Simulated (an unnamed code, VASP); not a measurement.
## C: VASP beside the unnamed code

```
C
1.0
     0.00000    1.78340    1.78340
     1.78340    0.00000    1.78340
     1.78340    1.78340    0.00000
C
2
Direct
  0.50000 0.50000 0.50000
  0.75000 0.75000 0.75000
```

Alike in both runs: task single point; functional LDA; k mesh 8 × 8 × 8; occupations gaussian, width 0.1 eV; no spin polarisation.

```csv
,VASP,unnamed code
version,VASP 6.6.1,unnamed code
potentials or method,"VASP PAW LDA potentials, release 64 (C_h), cutoff 910 eV","scalar-relativistic, plane waves, PAW"
valence electrons in the cell,8,8
```

|  | VASP | unnamed code | unnamed code less VASP |
| --- | --- | --- | --- |
| gap on the k mesh at the Fermi level (eV) | 4.10 | 4.11 | +0.005 |
| least direct gap on the mesh (eV) | 5.54 | 5.54 | -0.004 |

LDA's correlation is that of Perdew and Zunger in VASP and of Perdew and Wang (1992) in the unnamed code.

Noted on VASP's run: the cutoff is short for stress, so the pressure is rough.

Time and hardware:

- unnamed code: 0.32 s of wall time on 2 threads of an AMD EPYC 7R43 (Zen 3), started by `dft run input.yaml --threads 2 --pin off --max-ram 6144MiB --backend cpu --events-out ev --progress --plain --runs-dir out`.

Each time is that of a single run on a shared host, so it is rough. A run may also have computed things that aren't shown. The unnamed code was a development build. These times show the scale of the cost.
